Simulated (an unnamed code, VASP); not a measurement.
MnSb: VASP beside the unnamed code

```
Sb Mn
1.0
     4.15000    0.00000    0.00000
    -2.07500    3.59401    0.00000
     0.00000    0.00000    5.78000
Sb Mn
2 2
Direct
  0.66667 0.33333 0.75000
  0.33333 0.66667 0.25000
  0.00000 0.00000 0.50000
  0.00000 0.00000 0.00000
```

Alike in both runs: task single point; functional PBEsol; k mesh 6 × 6 × 4; occupations fermi-dirac, width 0.05 eV; collinear spin; fixed moment 6 μB.

|  | VASP | unnamed code |
| --- | --- | --- |
| version | VASP 6.6.1 | unnamed code |
| potentials or method | VASP PAW PBE potentials, release 64 (Sb_d_GW, Mn_sv) | unnamed-code PAW |
| plane-wave cutoff (eV) | 680 | 420 |
| valence electrons in the cell | 60 | 60 |

The unnamed code gave:

```
pressure (GPa)                                                : -9.7
traceless stress, the component that is largest in VASP (GPa) : -0.44
net moment per atom (μB)                                      : 1.50
size of the moment on the site where the two differ most (μB) : 3.16
```

Q: Estimate VASP's values.

A: Pressure (GPa): -9.9; traceless stress, the component that is largest in VASP (GPa): -0.46; net moment per atom (μB): 1.50; size of the moment on the site where the two differ most (μB): 2.98.

VASP's potentials were made for PBE, not for PBEsol. Site moments also hang on the region over which each program counts them.

Spin-orbit coupling is off throughout.

Cost of the runs:

|  | VASP | unnamed code |
| --- | --- | --- |
| wall time | not given | 1.8 s |
| run on | 1 core | 2 threads |
| processor | AMD EPYC 7R13 (Zen 3) | AMD EPYC 9R45 (Zen 5) |
| launch command | `mpirun -np 1 vasp_std > vasp.out` | `dft run input.yaml --threads 2 --pin off --max-ram 5632MiB --backend cpu --events-out ev --progress --plain --runs-dir out` |

Each run was timed once on a host shared with other jobs, which can slow it. A run may also have computed things that aren't shown. The unnamed code was a development build.
